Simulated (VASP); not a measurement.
Write the native input for VASP 6.6.1 that does the following.

- Task: relaxation of cell and atoms
- Functional: PBE
- Potentials or basis: VASP PAW PBE potentials, release 64 (Si)
- Cutoff: 600 eV
- k mesh: 18 × 18 × 18
- Occupations: methfessel-paxton, width 0.05 eV
- Spin: no spin polarisation
- Target pressure: 30 GPa
- Dipole correction: no
- Further INCAR settings: ALGO = Normal; EDIFF = 1e-06; IBRION = 2; EDIFFG = -0.02; NSW = 80; ISIF = 3

The structure of Si lies in POSCAR:

```
Si
1.0
    2.5700000000      0.0000000000      0.0000000000
    0.0000000000      2.5700000000      0.0000000000
    0.0000000000      0.0000000000      2.5700000000
Si
1
Direct
    0.0000000000      0.0000000000      0.0000000000
```

This isn't the form of Si at room conditions, which is diamond.

These files were run (other wordings do the same):

INCAR

```
  PREC = Accurate
  ENCUT = 600
  EDIFF = 1E-6
  ISMEAR = 1
  SIGMA = 0.05
  LREAL = F
  LASPH = T
  NELM = 80
  ALGO = Normal
  ISIF = 3
  LWAVE = F
  LCHARG = F
  GGA = PE
  IBRION = 2
  NSW = 80
  EDIFFG = -0.02
  PSTRESS = 300.0
```

KPOINTS

```
Automatic mesh
0
Gamma
  18 18 18
```

Potentials or basis: VASP PAW PBE potentials, release 64 (Si).

Launch:

```sh
$ cat potpaw_PBE.64/Si/POTCAR > POTCAR
$ mpirun -np 1 vasp_std > vasp.out
```

It gave:

```json
{
  "Relaxed volume": "13.36 Å³/atom",
  "Relaxed cell": "a = 2.373 Å, b = 2.373 Å, c = 2.373 Å, α = 90.00°, β = 90.00°, γ = 90.00°",
  "Space group after relaxing (to 0.1 Å)": "Pm-3m (No. 221)",
  "Energy change on relaxing (the run minimises the enthalpy)": "+219.3 meV/atom",
  "Ionic steps": "5",
  "Pressure after relaxing": "30.0 GPa",
  "Band gap on the k mesh": "zero (bands 2 and 3 overlap by 10.48 eV)"
}
```

Caveat: the cell is relaxed towards a set pressure, so the run minimises the enthalpy, not the energy; the volume moved by over 15 % at a fixed basis, so the end points are rough.

Wall time 46 s on 1 thread of AMD EPYC 7R13 Processor (Zen 3) (shared host), peak memory 0.12 GiB.
